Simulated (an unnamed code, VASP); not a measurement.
This is a calculation of AlAs for the unnamed code.

File input.yaml:

```yaml
crystal:
  lattice:
    - [0.0, 2.8304, 2.8304]
    - [2.8304, 0.0, 2.8304]
    - [2.8304, 2.8304, 0.0]
  atoms:
    - { symbol: As, position: [0.75, 0.75, 0.75] }
    - { symbol: Al, position: [0.0, 0.0, 0.0] }
kpoints:
  mp_grid: { grid: [8, 8, 8] }
scf:
  occupations: { method: fermi_dirac, width: 0.05 }
hamiltonian:
  xc: pbesol
  dispersion: d3bj
  pseudopotentials: { kind: all_electron, lapw: { basis_error: 0.001 } }
output:
  forces: true
  stress: true
relax:
  f_tol: 0.01
  max_steps: 60
  cell: {}
```

Potentials or basis: all-electron LAPW, scalar-relativistic.

Run with:

```sh
$ dft run input.yaml --threads 1 --pin off --max-ram 3072MiB --backend cpu --events-out ev --progress --plain --runs-dir out
```

Question: Translate it to VASP 6.6.1. Potentials there: VASP PAW PBE potentials, release 64 (As, Al).

Answer: As run (the cutoff follows the program's own potentials):

The input INCAR:

```
SYSTEM = AlAs
PREC = Accurate ; ENCUT = 500
EDIFF = 1E-7 ; ISMEAR = -1
SIGMA = 0.05 ; LREAL = .FALSE.
LASPH = .TRUE. ; NELM = 120
ALGO = Normal ; ISIF = 3
LWAVE = .FALSE. ; LCHARG = .FALSE.
GGA = PS ; IVDW = 12
IBRION = 2 ; NSW = 80
EDIFFG = -0.01 ; GGA_COMPAT = .FALSE.
NELMIN = 4
```

File KPOINTS:

```
regular mesh
0
G
  8 8 8
  0 0 0
```

Contents of POSCAR:

```
AlAs
1.0
    0.0000000000      2.8304000000      2.8304000000
    2.8304000000      0.0000000000      2.8304000000
    2.8304000000      2.8304000000      0.0000000000
As Al
1 1
Direct
    0.7500000000      0.7500000000      0.7500000000
    0.0000000000      0.0000000000      0.0000000000
```

Potentials or basis: VASP PAW PBE potentials, release 64 (As, Al).

The run is started by

```console
$ cat potpaw_PBE.64/As/POTCAR potpaw_PBE.64/Al/POTCAR > POTCAR
$ mpirun -np 1 vasp_std > vasp.out
```

Both were run:

|  | VASP | unnamed code | unnamed code less VASP |
| --- | --- | --- | --- |
| relaxed volume (Å³/atom) | 22.32 | 22.22 | -0.097 |
| relaxed length of the cell vector where the two differ most (Å) | 3.982 | 3.976 | -0.0058 |

VASP's potentials were made for PBE, not for PBEsol. The unnamed code ran all-electron here, and VASP with PAW potentials.

Run times:

|  | unnamed code | VASP |
| --- | --- | --- |
| wall time | 19 s | not given |
| run on | 1 thread | 1 core |
| processor | Arm Neoverse V2 | Intel Xeon Platinum 8488C (Sapphire Rapids) |
| launch command | `dft run input.yaml --threads 1 --pin off --max-ram 3072MiB --backend cpu --events-out ev --progress --plain --runs-dir out` | `mpirun -np 1 vasp_std > vasp.out` |

Each run was timed once on a shared host, so it is rough. The unnamed code's time covers its whole relaxation, of 4 steps. The unnamed code was a development build. These times show the scale of the cost.
